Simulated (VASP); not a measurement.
A run of VASP 6.6.1:

Contents of INCAR:

```
SYSTEM = ZnSe
ALGO = Normal
DIPOL = 0.5 0.5 0.296
EDIFF = 1E-7
ENCUT = 520
GGA = PE
IDIPOL = 3
ISIF = 2
ISMEAR = 0
IVDW = 12
LASPH = .TRUE.
LCHARG = .TRUE.
LDIPOL = .TRUE.
LELF = .TRUE.
LREAL = .FALSE.
LVACPOTAV = .TRUE.
LVHAR = .TRUE.
LWAVE = .FALSE.
NBANDS = 26
NELM = 100
PREC = Accurate
SIGMA = 0.1
```

File KPOINTS:

```
k-points
0
G
  6 6 1
  0 0 0
```

File POSCAR:

```
ZnSe
1.0
    4.0380737740     -0.0000002982      0.0000000000
   -2.0190366287      3.4970746197      0.0000000000
    0.0000000000      0.0000000000     32.1017444800
Zn Se
2 2
Direct
    0.3333333333      0.6666666667      0.2424045221
    0.6666666667      0.3333333333      0.3494636243
    0.0000000000      0.0000000000      0.2299442511
    0.0000000000      0.0000000000      0.3619238953
```

Potentials or basis: VASP PAW PBE potentials, release 64 (Zn, Se).

Launch:

```console
$ cat potpaw_PBE.64/Zn/POTCAR potpaw_PBE.64/Se/POTCAR > POTCAR
$ mpirun -np 1 vasp_std > vasp.out
```

Hardware: 1 thread of Intel(R) Xeon(R) Platinum 8488C (Sapphire Rapids), with other jobs on the host.

Question: How long does it take, and how much memory?

Answer: Run time: 2.6 min on 1 thread of Intel(R) Xeon(R) Platinum 8488C (Sapphire Rapids), on a shared host, peak memory 0.47 GiB. Counts: scf iterations 22, k points 7.
